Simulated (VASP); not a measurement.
Wanted: the native input for a VASP 6.6.1 run.

- Task: single point
- Functional: PBE
- Potentials or basis: VASP PAW PBE potentials, release 64 (Sn_d, Se, S)
- Cutoff: 500 eV
- k mesh: 4 × 2 × 1
- Occupations: gaussian, width 0.1 eV
- Spin: no spin polarisation
- Dipole correction: no
- Further INCAR settings: ALGO = Normal; EDIFF = 1e-06; NBANDS = 72

The structure of Sn3SeS2 lies in POSCAR:

```
Sn3SeS2
1.0
    0.0000000000     -4.1763206873      0.0000000000
   -6.3110698813      0.0000000000     -0.0027185771
    2.2196123716      0.0000000000    -11.8547215937
Sn Se S
6 2 4
Direct
    0.7500000000      0.5552379587      0.2880713751
    0.7500000000      0.8696642474      0.6165284352
    0.7500000000      0.2189982564      0.9646007720
    0.2500000000      0.1303357526      0.3834715648
    0.2500000000      0.4447620413      0.7119286249
    0.2500000000      0.7810017436      0.0353992280
    0.7500000000      0.9387087762      0.2132475655
    0.2500000000      0.0612912238      0.7867524345
    0.7500000000      0.2435013800      0.5546753007
    0.7500000000      0.5727726954      0.8827175351
    0.2500000000      0.7564986200      0.4453246993
    0.2500000000      0.4272273046      0.1172824649
```

The input as run:

INCAR

```
PREC = Accurate
ENCUT = 500
EDIFF = 1E-6
ISMEAR = 0
SIGMA = 0.1
LREAL = False
LASPH = True
NELM = 120
ALGO = Normal
ISIF = 2
LWAVE = False
LCHARG = False
GGA = PE
NBANDS = 72
GGA_COMPAT = False
```

KPOINTS

```
regular mesh
0
Gamma
  4 2 1
```

Potentials or basis: VASP PAW PBE potentials, release 64 (Sn_d, Se, S).

Launch:

```console
$ cat potpaw_PBE.64/Sn_d/POTCAR potpaw_PBE.64/Se/POTCAR potpaw_PBE.64/S/POTCAR > POTCAR
$ mpirun -np 1 vasp_std > vasp.out
```

It gave:

The pressure is 0.1 GPa. The largest force is 0.143 eV/Å and the band gap on the k mesh is 1.01 eV.

Caveat: the k points lie up to 0.53 Å⁻¹ apart; spin-orbit coupling is left out, which moves the levels of the heavy elements.

It took 2.9 min on 1 thread of Intel Xeon 8481C, with other jobs on the host, peak memory 0.37 GiB.
